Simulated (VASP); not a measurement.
Crystal: SrTiO3.

```
Sr Ti O
1.0
     3.91270    0.00000    0.00000
     0.00000    3.91270    0.00000
     0.00000    0.00000    3.91270
Sr Ti O
1 1 3
Direct
  0.00000 0.00000 0.00000
  0.50000 0.50000 0.50000
  0.50000 0.00000 0.50000
  0.50000 0.50000 0.00000
  0.00000 0.50000 0.50000
```

```yaml
Program: VASP 6.6.1
Task: relaxation of cell and atoms
Functional: PBE
Potentials_or_basis: VASP PAW PBE potentials, release 64 (Sr_sv, Ti_sv, O)
Cutoff: 600 eV
k_mesh: 8 × 8 × 8
Occupations: gaussian, width 0.02 eV
Spin: no spin polarisation
```

At the start: pressure 3.7 GPa; volume 11.98 Å³/atom.

**Question.** How do energy, volume and symmetry change on relaxing?

**Answer.** Over 3 steps the energy falls by 2.8 meV/atom and the volume is 12.23 Å³/atom (+2.1 %); space group Pm-3m (No. 221, to 0.1 Å) before and after.

The path:
```tsv
step	energy change (eV)	largest force (eV/Å)	pressure (GPa)	volume (Å³)
1	0.0000	0.0000	3.67	59.90
2	-0.0031	0.0000	-3.02	62.31
3	-0.0142	0.0000	-0.01	61.16
```

Final structure:
```
Sr Ti O
1.0
     3.94000    0.00000    0.00000
     0.00000    3.94000    0.00000
     0.00000    0.00000    3.94000
Sr Ti O
1 1 3
Direct
  0.00000 0.00000 0.00000
  0.50000 0.50000 0.50000
  0.50000 0.00000 0.50000
  0.50000 0.50000 0.00000
  0.00000 0.50000 0.50000
```

Timing: the PBE cell relaxation behind this (5 atoms in its input) took 2.8 min of wall time on one MPI rank of Intel Xeon Platinum 8259CL (Skylake/Cascade Lake). The command was `mpirun -np 1 vasp_std > vasp.out`. The host was shared, so the time is rough.
